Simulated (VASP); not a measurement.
A run of VASP 6.6.1 is set up as follows.

INCAR

```
SYSTEM = Zn4HS4
  PREC = Accurate
  ENCUT = 400
  EDIFF = 1E-6
  ISMEAR = 0
  SIGMA = 0.1
  LREAL = .FALSE.
  LASPH = .TRUE.
  NELM = 120
  ALGO = Normal
  ISIF = 2
  LWAVE = .FALSE.
  LCHARG = .FALSE.
  NBANDS = 46
  GGA_COMPAT = .FALSE.
```

KPOINTS

```
Automatic mesh
0
G
  3 2 2
  0 0 0
```

File POSCAR:

```
Zn4HS4
1.0
    3.8110000000      0.0000000000      0.0000000000
   -3.8110000000      6.6008460000      0.0000000000
    0.0000000000      0.0000000000      6.2340000000
Zn S H
4 4 1
Direct
    0.3333333333      0.3333333333      0.0000000000
    0.6666666667      0.1666666667      0.5000000000
    0.3333333333      0.8333333333      0.0000000000
    0.6666666667      0.6666666667      0.5000000000
    0.3333333333      0.3333333333      0.3850000000
    0.6666666667      0.1666666667      0.8850000000
    0.3333333333      0.8333333333      0.3850000000
    0.6666666667      0.6666666667      0.8850000000
   -0.0965113195     -0.1284627758      0.2388352583
```

Potentials or basis: VASP PAW LDA potentials, release 64 (Zn, S, H).

Command:

```bash
$ cat potpaw_LDA.64/Zn/POTCAR potpaw_LDA.64/S/POTCAR potpaw_LDA.64/H/POTCAR > POTCAR
$ mpirun -np 1 vasp_std > vasp.out
```

Problem. What does it give for the pressure?

Solution. -2.5 GPa.

Problem. What does it give for the band gap on the k mesh?

Solution. Zero (an odd number of electrons rules out a gap without spin polarisation).

Problem. What does it give for the largest force?

Solution. 0.888 eV/Å.

Forces in eV/Å, atoms in the order of the input:
```
Zn   0.003 -0.060  0.346
Zn   0.013  0.080  0.347
Zn   0.006  0.139  0.300
Zn   0.030 -0.025  0.231
S   -0.008 -0.037 -0.357
S    0.019 -0.010 -0.335
S    0.102  0.182 -0.864
S   -0.009  0.006 -0.307
H   -0.156 -0.276  0.638
```

Caveat: the k points lie up to 0.57 Å⁻¹ apart, too coarse for converged energies and pressures of a metal; an odd number of electrons without spin polarisation forces a metal; a magnetic or distorted state may lie lower.

The LDA single point behind this (9 atoms in its input) took 34 s (wall time) on one MPI rank of Intel Xeon 8481C. The host was shared with other jobs.
